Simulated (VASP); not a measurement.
A run of VASP 6.6.1:

Contents of INCAR:

```
PREC = Accurate
ENCUT = 600
EDIFF = 1E-6
ISMEAR = 0
SIGMA = 0.05
LREAL = False
LASPH = True
NELM = 200
ALGO = Normal
ISIF = 2
LWAVE = False
LCHARG = False
LMAXMIX = 4
LDAU = True
LDAUTYPE = 2
LDAUL = 2 -1
LDAUU = 6 0
LDAUJ = 0 0
LDAUPRINT = 1
GGA = PS
NBANDS = 25
GGA_COMPAT = False
```

Contents of KPOINTS:

```
Automatic mesh
0
Gamma
  8 8 5
```

File POSCAR:

```
CuO
1.0
    2.3418496200     -1.7112997200      0.0000000000
    2.3418496200      1.7112997200      0.0000000000
   -0.8500298600      0.0000000000      5.0578691900
Cu O
2 2
Direct
    0.0000000000      0.5000000000      0.0000000000
    0.5000000000      0.0000000000      0.5000000000
    0.5816000000      0.4184000000      0.2500000000
    0.4184000000      0.5816000000      0.7500000000
```

Potentials or basis: VASP PAW PBE potentials, release 64 (Cu, O).

Launch:

```bash
$ cat potpaw_PBE.64/Cu/POTCAR potpaw_PBE.64/O/POTCAR > POTCAR
$ mpirun -np 1 vasp_std > vasp.out
```

Hardware: 1 thread of Oxide Virtual Turin-like Processor (shared host).

How long does it take, and how much memory?

Run time: 2.5 min on 1 thread of Oxide Virtual Turin-like Processor, with other jobs on the host, peak memory 0.19 GiB. Counts: scf iterations 14, k points 93.
